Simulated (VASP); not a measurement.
# BaS (P1) in VASP: single point with PBE

Aim: the single point of BaS with PBE.

All numbers are computed with VASP 6.6.1; they aren't measurements. Logs are shortened: lines on timing, memory, paths and dates and some standing lists are left out, and cuts for length are marked.

## (1) The cell of the first run

The typed cell holds 2 atoms: a = 4.527 Å, b = 4.534 Å, c = 4.539 Å, α = 59.91°, β = 60.16°, γ = 59.76°.

## (2) Single point, PBE (atoms moved at random and the cell strained at random)

INCAR reads:

```
PREC = Accurate
ENCUT = 520
EDIFF = 1E-6
ISMEAR = 0
SIGMA = 0.05
LREAL = False
LASPH = True
NELM = 80
ALGO = Normal
ISIF = 2
LWAVE = False
LCHARG = False
GGA = PE
NBANDS = 15
```

KPOINTS reads:

```
Automatic mesh
0
Gamma
  10 10 10
```

POSCAR reads:

```
BaS
1.0
    0.0052725938      3.1924814436      3.2098071490
    3.2044344302      0.0077507914      3.2073289514
    3.2169143380      3.2024831539     -0.0047291165
Ba S
1 1
Direct
    0.5079057207      0.4921114575      0.5047666476
   -0.0079057207      0.0078885425     -0.0047666476
```

Potentials or basis: VASP PAW PBE potentials, release 64 (Ba_sv, S).

On the command line:

```bash
cat potpaw_PBE.64/Ba_sv/POTCAR potpaw_PBE.64/S/POTCAR > POTCAR
mpirun -np 1 vasp_std > vasp.out
```

OUTCAR:

```text
PREC = Accurate
   ENCUT = 520
   EDIFF = 1E-6
   ISMEAR = 0
   LREAL = False
   LASPH = True
   NELM = 80
   ISIF = 2
   GGA = PE

 ion  position               nearest neighbor table
   1  0.508  0.492  0.505-   2 3.11   2 3.19   2 3.21   2 3.21   2 3.23   2 3.27
   2  0.992  0.008  0.995-   1 3.11   1 3.19   1 3.21   1 3.21   1 3.23   1 3.27

  LATTYP: Found a triclinic cell.
 ALAT       =     7.8339207639
 B/A-ratio  =     0.9982352000
 C/A-ratio  =     1.5331048655
 COS(alpha) =     0.0007262351
 COS(beta)  =     0.5483765117
 COS(gamma) =     0.8318348677

  Lattice vectors:

 A1 = (  -6.4035962666,   3.1769798608,  -3.2048507538)
 A2 = (  -3.1866819286,   6.3794630147,  -3.2095798703)
 A3 = (  -9.6382631062,  -6.4127170992,  -3.1978707184)

Analysis of symmetry for initial positions (statically):
=====================================================================
 Subroutine PRICEL returns:
 Original cell was already a primitive cell.

 Routine SETGRP: Setting up the symmetry group for a
 triclinic supercell.

 Subroutine GETGRP returns: Found  1 space group operations
 (whereof  1 operations were pure point group operations)
 out of a pool of  2 trial point group operations.

The static configuration has the point symmetry C_1 .

Analysis of symmetry for dynamics (positions and initial velocities):
=====================================================================
 Subroutine PRICEL returns:
 Original cell was already a primitive cell.

 Routine SETGRP: Setting up the symmetry group for a
 triclinic supercell.

 Subroutine GETGRP returns: Found  1 space group operations
 (whereof  1 operations were pure point group operations)
 out of a pool of  2 trial point group operations.

The dynamic configuration has the point symmetry C_1 .

 Subroutine INISYM returns: Found  1 space group operations
 (whereof  1 operations are pure point group operations),
 and found     1 'primitive' translations

----------------------------------------------------------------------------------------

                                     Primitive cell

  volume of cell :      65.7928

  direct lattice vectors                    reciprocal lattice vectors
     0.005272594  3.192481444  3.209807149    -0.156118255  0.157051534  0.155597834
     3.204434430  0.007750791  3.207328951     0.156467797 -0.156942752  0.155838594
     3.216914338  3.202483154 -0.004729116     0.155251990  0.156076487 -0.155489052

[... 93 lines left out ...]
   PSTRESS=    0.0 pullay stress
   NELECT =      16.0000    total number of electrons
   NUPDOWN=      -1.0000    fix difference up-down
   EMIN   =  10.00;   EMAX   =-10.00  energy-range for DOS
   EFERMI =   0.00;   METHOD = LEGACY
   ISMEAR =     0;   SIGMA  =   0.05  broadening in eV -4-tet -1-fermi 0-gaus
   EFERMI_NEDOS =   21; number of points for ismear=-14 and -15
   IALGO  =     38    algorithm
   IMIX   =      4    mixing-type and parameters
     AMIX     =   0.40;   BMIX     =  1.00
     AMIX_MAG =   1.60;   BMIX_MAG =  1.00
  volume/ion in A,a.u.               =      32.90       222.00
  Fermi-wavevector in a.u.,A,eV,Ry     =   1.021854  1.931024 14.207001  1.044185
  Thomas-Fermi vector in A             =   2.155501
   LORBIT       =      0    0 simple, 1 ext, 2 COOP (PROOUT), +10 PAW based schemes
   GGA     = PE    functional components
   LHFCALC =     F    Hartree Fock is set to
   AEXX    =    0.0000 exact exchange contribution
   IVDW    =     0    specifies the selected vdW correction
   LEPSILON=     F    determine dielectric tensor
   LRPA    =     F    only Hartree local field effects (RPA)
 non-spin polarized calculation
 Gauss-broadening in eV      SIGMA  =   0.05
  energy-cutoff  :      520.00
  volume of cell :       65.79
 maximum number of plane-waves:      1807
 NGX is ok and might be reduce to    36

 number of electron      15.9999999 magnetization

 Free energy of the ion-electron system (eV)
  ---------------------------------------------------
  ext. energy  EPLUGINS =         0.00000000
  ---------------------------------------------------
  free energy    TOTEN  =       -10.18171648 eV

  energy without entropy =      -10.18171648  energy(sigma->0) =      -10.18171648

 E-fermi :   1.6533     XC(G=0):  -8.5842

 val. band max:        1.4048107938   @ k =   0.0000   0.0000   0.0000
 cond. band min:       3.5267353277   @ k =   0.5000   0.0000   0.5000
 fundamental gap:      2.1219245339
 Fermi energy:         1.6532746303

 k-point     1 :       0.0000    0.0000    0.0000
  band No.  band energies     occupation
      1     -24.6998      2.00000
      2      -9.7692      2.00000
      3      -9.7572      2.00000
      4      -9.7566      2.00000
      5      -8.9337      2.00000
      6       1.3813      2.00000
      7       1.3869      2.00000
      8       1.4048      2.00000
      9       4.9497      0.00000
     10       5.2547      0.00000
     11       5.2769      0.00000
     12       5.3175      0.00000
     13       6.1754      0.00000
     14       6.2285      0.00000
[... 401 lines left out ...]
      2     -10.6486      2.00000
      3      -9.9448      2.00000
      4      -9.7956      2.00000
      5      -7.9839      2.00000
      6      -0.1859      2.00000
      7       0.3896      2.00000
      8       0.8577      2.00000
      9       5.9296      0.00000
     10       6.7791      0.00000
     11       6.8331      0.00000
     12       7.5564      0.00000
     13       9.0451      0.00000
     14      10.1920      0.00000
     15      11.1961      0.00000

 [... further k-points ...]

------------------------ aborting loop because EDIFF is reached ----------------------------------------

  FORCE on cell =-STRESS in cart. coord.  units (eV):
  Direction    XX          YY          ZZ          XY          YZ          ZX
  --------------------------------------------------------------------------------------
  -------------------------------------------------------------------------------------
  Total        0.3512356      0.6238081      0.3138680     -0.0362346      0.0055356      0.0171031
  in kB        8.5532437     15.1908942      7.6432734     -0.8823812      0.1348026      0.4164924
  external PRESSURE =      10.4624704 kB  Pullay stress =       0.0000000 kB

 VOLUME and BASIS-vectors are now :
 -----------------------------------------------------------------------------
  energy-cutoff  :      520.00
  volume of cell :       65.79
      direct lattice vectors                 reciprocal lattice vectors
     0.005272594  3.192481444  3.209807149    -0.156118255  0.157051534  0.155597834
     3.204434430  0.007750791  3.207328951     0.156467797 -0.156942752  0.155838594
     3.216914338  3.202483154 -0.004729116     0.155251990  0.156076487 -0.155489052

 POSITION                                       TOTAL-FORCE (eV/Angst)
 -----------------------------------------------------------------------------------
      3.20341      3.24180      3.20626         0.037915     -0.178284     -0.000181
      3.23209      6.35452      3.20503        -0.037915      0.178284      0.000181
 -----------------------------------------------------------------------------------
    total drift:                               -0.000078      0.000079     -0.000007

  FREE ENERGIE OF THE ION-ELECTRON SYSTEM (eV)
  ---------------------------------------------------
  free  energy   TOTEN  =       -10.1817164839 eV

  energy  without entropy=      -10.1817164839  energy(sigma->0) =      -10.18171648
```

Wall time 2.7 min (1 thread of Intel Xeon 6975P-C (Granite Rapids), shared host); peak memory 0.6 GiB.

Results:

```
Free energy            : -10.1817 eV
Pressure               : 1.0 GPa
Largest force          : 0.182 eV/Å
Band gap on the k mesh : 2.12 eV (least direct gap 2.27 eV)
```

Forces on the atoms (eV/Å):
```
Ba   0.038 -0.178  0.000
S   -0.038  0.178  0.000
```

Caveat: the cell differs from its parent crystal (atoms moved at random and the cell strained at random); spin-orbit coupling is left out, which moves the levels of the heavy elements. A k mesh can miss the band edges.
